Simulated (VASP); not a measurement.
# BN (R3m) in VASP: notebook

The runs below take BN through single point, relaxation of the atoms, with PBE.

Everything below comes from runs of VASP 6.6.1. Logs are shortened: lines on timing, memory, paths and dates and some standing lists are left out, and cuts for length are marked.

## (1) The cell of the first run

The structure is trigonal, space group R3m (No. 160). The conventional cell has a = 2.588 Å, b = 2.588 Å, c = 6.269 Å, α = 90.00°, β = 90.00°, γ = 120.00°. B (site symmetry 3m) has 4 N at 1.57 to 1.58 Å within 2.1 Å. N (site symmetry 3m) has 4 B at 1.57 to 1.58 Å within 2.1 Å.

## (2) Single point, PBE (strained cell)

File INCAR:

```
PREC     = Accurate       # precision mode
ENCUT    = 600            # plane-wave cutoff, eV
EDIFF    = 1E-6           # SCF threshold, eV
ISMEAR   = 0              # smearing method
SIGMA    = 0.02           # smearing width, eV
LREAL    = False          # projectors in reciprocal space
LASPH    = True           # aspherical terms in the spheres
NELM     = 120            # most SCF steps
ALGO     = Normal         # electronic algorithm
ISIF     = 2              # what is computed and relaxed
LWAVE    = False          # write WAVECAR
LCHARG   = True           # write CHGCAR
GGA      = PE             # functional
LELF     = True           # ELF
LVHAR    = True         
NBANDS   = 11             # bands
GGA_COMPAT= False
```

File KPOINTS:

```
regular mesh
0
Gamma
  9 9 9
```

File POSCAR:

```
BN
1.0
   -0.0135483041      1.8166148792      1.8166148792
    1.8166148792     -0.0135483041      1.8166148792
    1.8166148792      1.8166148792     -0.0135483041
B N
1 1
Direct
   -0.0000369214     -0.0000369214     -0.0000369214
    0.2500369214      0.2500369214      0.2500369214
```

Potentials or basis: VASP PAW PBE potentials, release 64 (B, N).

Command:

```bash
cat potpaw_PBE.64/B/POTCAR potpaw_PBE.64/N/POTCAR > POTCAR
mpirun -np 1 vasp_std > vasp.out
```

OUTCAR:

```text
PREC = Accurate
   ENCUT = 600
   EDIFF = 1E-6
   ISMEAR = 0
   LREAL = False
   LASPH = True
   NELM = 120
   ISIF = 2
   GGA = PE

 ion  position               nearest neighbor table
   1  1.000  1.000  1.000-   2 1.57   2 1.58   2 1.58   2 1.58
   2  0.250  0.250  0.250-   1 1.57   1 1.58   1 1.58   1 1.58

  LATTYP: Found a trigonal (rhomboedric) cell.
 ALAT       =     2.5691171237
 COS(alpha) =     0.4925283077

  Lattice vectors:

 A1 = (  -0.0135483041,   1.8166148792,   1.8166148792)
 A2 = (   1.8166148792,  -0.0135483041,   1.8166148792)
 A3 = (   1.8166148792,   1.8166148792,  -0.0135483041)

Analysis of symmetry for initial positions (statically):
=====================================================================
 Subroutine PRICEL returns:
 Original cell was already a primitive cell.

 Routine SETGRP: Setting up the symmetry group for a
 trigonal (rhombohedral) supercell.

 Subroutine GETGRP returns: Found  6 space group operations
 (whereof  6 operations were pure point group operations)
 out of a pool of 12 trial point group operations.

The static configuration has the point symmetry C_3v.

Analysis of symmetry for dynamics (positions and initial velocities):
=====================================================================
 Subroutine PRICEL returns:
 Original cell was already a primitive cell.

 Routine SETGRP: Setting up the symmetry group for a
 trigonal (rhombohedral) supercell.

 Subroutine GETGRP returns: Found  6 space group operations
 (whereof  6 operations were pure point group operations)
 out of a pool of 12 trial point group operations.

The dynamic configuration has the point symmetry C_3v.

 Subroutine INISYM returns: Found  6 space group operations
 (whereof  6 operations are pure point group operations),
 and found     1 'primitive' translations

----------------------------------------------------------------------------------------

                                     Primitive cell

  volume of cell :      12.1241

  direct lattice vectors                    reciprocal lattice vectors
    -0.013548304  1.816614879  1.816614879    -0.272177108  0.274222256  0.274222256
     1.816614879 -0.013548304  1.816614879     0.274222256 -0.272177108  0.274222256
     1.816614879  1.816614879 -0.013548304     0.274222256  0.274222256 -0.272177108

  length of vectors
     2.569117124  2.569117124  2.569117124     0.473789056  0.473789056  0.473789056

  position of ions in fractional coordinates (direct lattice)
     0.999963079  0.999963079  0.999963079
     0.250036921  0.250036921  0.250036921
[... 87 lines left out ...]
   PSTRESS=    0.0 pullay stress
   NELECT =       8.0000    total number of electrons
   NUPDOWN=      -1.0000    fix difference up-down
   EMIN   =  10.00;   EMAX   =-10.00  energy-range for DOS
   EFERMI =   0.00;   METHOD = LEGACY
   ISMEAR =     0;   SIGMA  =   0.02  broadening in eV -4-tet -1-fermi 0-gaus
   EFERMI_NEDOS =   21; number of points for ismear=-14 and -15
   IALGO  =     38    algorithm
   IMIX   =      4    mixing-type and parameters
     AMIX     =   0.40;   BMIX     =  1.00
     AMIX_MAG =   1.60;   BMIX_MAG =  1.00
  volume/ion in A,a.u.               =       6.06        40.91
  Fermi-wavevector in a.u.,A,eV,Ry     =   1.425241  2.693314 27.637658  2.031311
  Thomas-Fermi vector in A             =   2.545646
   LORBIT       =      0    0 simple, 1 ext, 2 COOP (PROOUT), +10 PAW based schemes
   GGA     = PE    functional components
   LHFCALC =     F    Hartree Fock is set to
   AEXX    =    0.0000 exact exchange contribution
   IVDW    =     0    specifies the selected vdW correction
   LEPSILON=     F    determine dielectric tensor
   LRPA    =     F    only Hartree local field effects (RPA)
 non-spin polarized calculation
 Gauss-broadening in eV      SIGMA  =   0.02
  energy-cutoff  :      600.00
  volume of cell :       12.12
 maximum number of plane-waves:       414
 NGX is ok and might be reduce to    24

 number of electron       8.0000000 magnetization

 Free energy of the ion-electron system (eV)
  ---------------------------------------------------
  ext. energy  EPLUGINS =         0.00000000
  ---------------------------------------------------
  free energy    TOTEN  =       -17.44790436 eV

  energy without entropy =      -17.44790436  energy(sigma->0) =      -17.44790436

 E-fermi :   7.2323     XC(G=0): -12.6931

 val. band max:        7.1123722437   @ k =   0.0000   0.0000   0.0000
 cond. band min:      11.6607457753   @ k =   0.4444   0.4444   0.0000
 fundamental gap:      4.5483735315
 Fermi energy:         7.2322691976

 k-point     1 :       0.0000    0.0000    0.0000
  band No.  band energies     occupation
      1     -12.8530      2.00000
      2       7.0683      2.00000
      3       7.0683      2.00000
      4       7.1124      2.00000
      5      15.6831      0.00000
      6      15.6831      0.00000
      7      15.9113      0.00000
      8      17.0711      0.00000
      9      31.3462      0.00000
     10      34.5342      0.00000
     11      34.5342      0.00000
[... 309 lines left out ...]
 k-point    24 :       0.4444    0.4444    0.0000
  band No.  band energies     occupation
      1      -7.7854      2.00000
      2      -1.2358      2.00000
      3       2.3362      2.00000
      4       2.4725      2.00000
      5      11.6607      0.00000
      6      16.2825      0.00000
      7      24.2899      0.00000
      8      24.2960      0.00000
      9      27.2376      0.00000
     10      33.8096      0.00000
     11      40.5949      0.00000

 [... further k-points ...]

------------------------ aborting loop because EDIFF is reached ----------------------------------------

  FORCE on cell =-STRESS in cart. coord.  units (eV):
  Direction    XX          YY          ZZ          XY          YZ          ZX
  --------------------------------------------------------------------------------------
  -------------------------------------------------------------------------------------
  Total       -0.4960913     -0.4960913     -0.4960913      0.2400814      0.2400814      0.2400814
  in kB      -65.5574747    -65.5574747    -65.5574747     31.7262800     31.7262800     31.7262800
  external PRESSURE =     -65.5574747 kB  Pullay stress =       0.0000000 kB

 VOLUME and BASIS-vectors are now :
 -----------------------------------------------------------------------------
  energy-cutoff  :      600.00
  volume of cell :       12.12
      direct lattice vectors                 reciprocal lattice vectors
    -0.013548304  1.816614879  1.816614879    -0.272177108  0.274222256  0.274222256
     1.816614879 -0.013548304  1.816614879     0.274222256 -0.272177108  0.274222256
     1.816614879  1.816614879 -0.013548304     0.274222256  0.274222256 -0.272177108

 POSITION                                       TOTAL-FORCE (eV/Angst)
 -----------------------------------------------------------------------------------
      3.61955      3.61955      3.61955        -0.001950     -0.001950     -0.001950
      0.90505      0.90505      0.90505         0.001950      0.001950      0.001950
 -----------------------------------------------------------------------------------
    total drift:                               -0.000002     -0.000002     -0.000003

  FREE ENERGIE OF THE ION-ELECTRON SYSTEM (eV)
  ---------------------------------------------------
  free  energy   TOTEN  =       -17.4479043627 eV

  energy  without entropy=      -17.4479043627  energy(sigma->0) =      -17.44790436
```

OSZICAR:

```text
N       E                     dE             d eps       ncg     rms          rms(c)
DAV:   1     0.151793445593E+02    0.15179E+02   -0.52907E+03  1894   0.806E+02
DAV:   2    -0.177366987323E+02   -0.32916E+02   -0.31939E+02  2244   0.188E+02
DAV:   3    -0.183738929242E+02   -0.63719E+00   -0.63611E+00  2260   0.221E+01
DAV:   4    -0.183747606946E+02   -0.86777E-03   -0.86775E-03  2014   0.899E-01
DAV:   5    -0.183747615761E+02   -0.88157E-06   -0.88158E-06  2164   0.286E-02    0.654E+00
DAV:   6    -0.175249797947E+02    0.84978E+00   -0.29906E+00  2141   0.104E+01    0.315E+00
DAV:   7    -0.174611425724E+02    0.63837E-01   -0.91675E-02  2083   0.256E+00    0.187E+00
DAV:   8    -0.174476443634E+02    0.13498E-01   -0.34783E-02  2085   0.136E+00    0.179E-01
DAV:   9    -0.174478076512E+02   -0.16329E-03   -0.98443E-04  1990   0.263E-01    0.811E-02
DAV:  10    -0.174478988692E+02   -0.91218E-04   -0.12865E-04  2025   0.103E-01    0.150E-02
DAV:  11    -0.174479042787E+02   -0.54095E-05   -0.92710E-06  2182   0.255E-02    0.103E-02
DAV:  12    -0.174479043627E+02   -0.83996E-07   -0.15067E-06  1193   0.907E-03
   1 F= -.17447904E+02 E0= -.17447904E+02  d E =-.381914E-20
```

stdout:

```text
POSCAR found type information on POSCAR B N
 POSCAR found :  2 types and       2 ions
 scaLAPACK will be used
 LDA part: xc-table for (Slater+PW92), standard interpolation
 POSCAR, INCAR and KPOINTS ok, starting setup
 FFT: planning ... GRIDC
 FFT: planning ... GRID_SOFT
 FFT: planning ... GRID
 WAVECAR not read
 entering main loop
```

Run time: 14 s. Hardware: 1 thread of Intel Xeon (Emerald Rapids), shared host; peak memory 0.14 GiB.

Results:

| Property | Result |
| --- | --- |
| Free energy | -17.4479 eV |
| Pressure | -6.6 GPa |
| Largest force | 0.003 eV/Å |
| Band gap on the k mesh | 4.55 eV (least direct gap 8.57 eV) |

Forces in eV/Å, atoms in the order of the input:
```
B   -0.002 -0.002 -0.002
N    0.002  0.002  0.002
```

Caveat: the cell differs from its parent crystal (strained cell); the cell stands under tension.

## (3) Relaxation of the atoms, PBE (strained cell)

File INCAR:

```
SYSTEM = BN
PREC = Accurate
ENCUT = 520
EDIFF = 1E-7
ISMEAR = 0
SIGMA = 0.02
LREAL = .False.
LASPH = .True.
NELM = 120
ALGO = Normal
ISIF = 2
LWAVE = .False.
LCHARG = .False.
GGA = PE
IBRION = 2
NSW = 60
EDIFFG = -0.002
GGA_COMPAT = .False.
NELMIN = 4
```

File KPOINTS:

```
regular mesh
0
Gamma
  9 9 9
  0 0 0
```

File POSCAR:

```
BN
1.0
   -0.0135483041      1.8166148792      1.8166148792
    1.8166148792     -0.0135483041      1.8166148792
    1.8166148792      1.8166148792     -0.0135483041
B N
1 1
Direct
   -0.0000718752     -0.0000718752     -0.0000718752
    0.2500718752      0.2500718752      0.2500718752
```

Potentials or basis: VASP PAW PBE potentials, release 64 (B, N).

Command:

```bash
cat potpaw_PBE.64/B/POTCAR potpaw_PBE.64/N/POTCAR > POTCAR
mpirun -np 1 vasp_std > vasp.out
```

Run time: 14 s. Hardware: 1 thread of Intel Xeon 8481C, shared host; peak memory 0.12 GiB.

The run converged. Its results:

- Free energy: -17.4444 eV
- Energy gained by relaxing: 0.0 meV/atom
- Ionic steps: 3
- Pressure after relaxing: -6.3 GPa
- Band gap on the k mesh: 4.55 eV (least direct gap 8.57 eV)

Stress tensor (GPa, compression positive):
```
-6.30  3.17  3.17
 3.17 -6.30  3.17
 3.17  3.17 -6.30
```

Final structure:
```xyz
2
Lattice="-0.0135 1.8166 1.8166 1.8166 -0.0135 1.8166 1.8166 1.8166 -0.0135" Properties=species:S:1:pos:R:3 pbc="T T T"
B     3.6195    3.6195    3.6195
N     0.9051    0.9051    0.9051
```

Levels at points of the mesh, in eV from the valence-band top:
```csv
k point,band 2,band 3,band 4,band 5,band 6,band 7
"(0.00, 0.00, 0.00)",-0.05,-0.05,0.00,8.57,8.57,8.80
```

Caveat: the cell differs from its parent crystal (strained cell).

## (4) Single point, PBE (strained cell)

File INCAR:

```
PREC = Accurate ; ENCUT = 600
EDIFF = 1E-6 ; ISMEAR = 0
SIGMA = 0.02 ; LREAL = F
LASPH = T ; NELM = 120
ALGO = Normal ; ISIF = 2
LWAVE = F ; LCHARG = T
GGA = PE ; LELF = T
LVHAR = T ; NBANDS = 11
GGA_COMPAT = F
```

File KPOINTS:

```
Automatic mesh
0
Gamma
  9 9 9
```

File POSCAR:

```
BN
1.0
   -0.0193284561      1.8108347272      1.8108347272
    1.8108347272     -0.0193284561      1.8108347272
    1.8108347272      1.8108347272     -0.0193284561
B N
1 1
Direct
   -0.0000782269     -0.0000782269     -0.0000782269
    0.2500782269      0.2500782269      0.2500782269
```

Command:

```bash
cat potpaw_PBE.64/B/POTCAR potpaw_PBE.64/N/POTCAR > POTCAR
mpirun -np 1 vasp_std > vasp.out
```

Run time: 10 s. Hardware: 1 thread of Intel Xeon 8481C, shared host; peak memory 0.13 GiB.

It converged, with:

```yaml
Free_energy: -17.4470 eV
Pressure: -4.8 GPa
Largest_force: 0.005 eV/Å
Band_gap_on_the_k_mesh: 4.54 eV (least direct gap 8.54 eV)
```

Forces on the atoms (eV/Å):
```
B   -0.003 -0.003 -0.003
N    0.003  0.003  0.003
```

Stress tensor (GPa, compression positive):
```
-4.81  4.60  4.60
 4.60 -4.81  4.60
 4.60  4.60 -4.81
```

Levels at points of the mesh, in eV from the valence-band top:
```
           k point  band 1  band 2  band 3  band 4  band 5  band 6  band 7  band 8  band 9
(0.00, 0.00, 0.00)  -20.03   -0.07   -0.07    0.00    8.54    8.54    8.83   10.08   24.31
```

Caveat: the cell differs from its parent crystal (strained cell); the cell stands under tension.

## (5) Overview

| task | cell | cutoff (eV) | gap on the mesh (eV) | pressure (GPa) |
| --- | --- | --- | --- | --- |
| single point | a = 2.569 Å, angles 60.5°, 2 atoms | 600 | 4.55 | -6.6 |
| relaxation of the atoms | atoms relaxed from a = 2.569 Å, angles 60.5°, 2 atoms | 520 | 4.55 | -6.3 |
| single point | a = 2.561 Å, angles 60.7°, 2 atoms | 600 | 4.54 | -4.8 |

Alike in all rows: level PBE; potentials or basis VASP PAW PBE potentials, release 64 (B, N); no spin polarisation; k mesh 9 × 9 × 9; smearing gaussian 0.02 eV.

Caveats: the cell stands under tension (at least some runs).

Absolute energies hang on the potentials; compare differences alone.
